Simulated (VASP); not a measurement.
Runs of VASP 6.6.1 on GdN. The structure is cubic, space group Pm-3m (No. 221). The conventional cell has a = 2.994 Å, b = 2.994 Å, c = 2.994 Å, α = 90.00°, β = 90.00°, γ = 90.00°. Within 3.4 Å of Gd (site symmetry m-3m) lie 8 N at 2.59 Å and 6 Gd at 2.99 Å. N (site symmetry m-3m) has 8 Gd at 2.59 Å and 6 N at 2.99 Å within 3.4 Å. 

| spin | fixed moment (μB) | pressure (GPa) | moment (μB) |
| --- | --- | --- | --- |
| collinear | - | (b) | (a) |
| collinear | 7.0 | -4.8 | 7.00 |
| collinear | 6.3 | -5.0 | 6.30 |
| collinear, zero start | 0.0 | -14.1 | 0.00 |

Alike in all rows: task single point; level LDA+U; potentials or basis VASP PAW PBE potentials, release 64 (Gd, N); Gd f U = 1.0 eV; cell as given; k mesh 6 × 6 × 6; cutoff (eV) 600; smearing gaussian 0.05 eV.

Question: Fill in the values left out.

Answer: (a) 6.93; (b) -5.1.

Caveats: the cell stands under tension; the PAW data sets were made with another functional, which shifts forces and pressure a little; a cell with one magnetic atom can't hold antiferromagnetic order, which such compounds often take (at least some runs); the total moment is fixed, so each spin has its own Fermi level and the state may be an excited one (at least some runs); the total moment is fixed, so each spin has its own Fermi level (at least some runs).

Time and hardware: 4 timed runs behind this (LDA+U single point; inputs of 2 atoms) took 34 to 57 s of wall time each, on one MPI rank of Intel Xeon (Emerald Rapids) or Intel Xeon 8481C. Launch command: `mpirun -np 1 vasp_std > vasp.out`. The hosts were shared, so the times are rough.
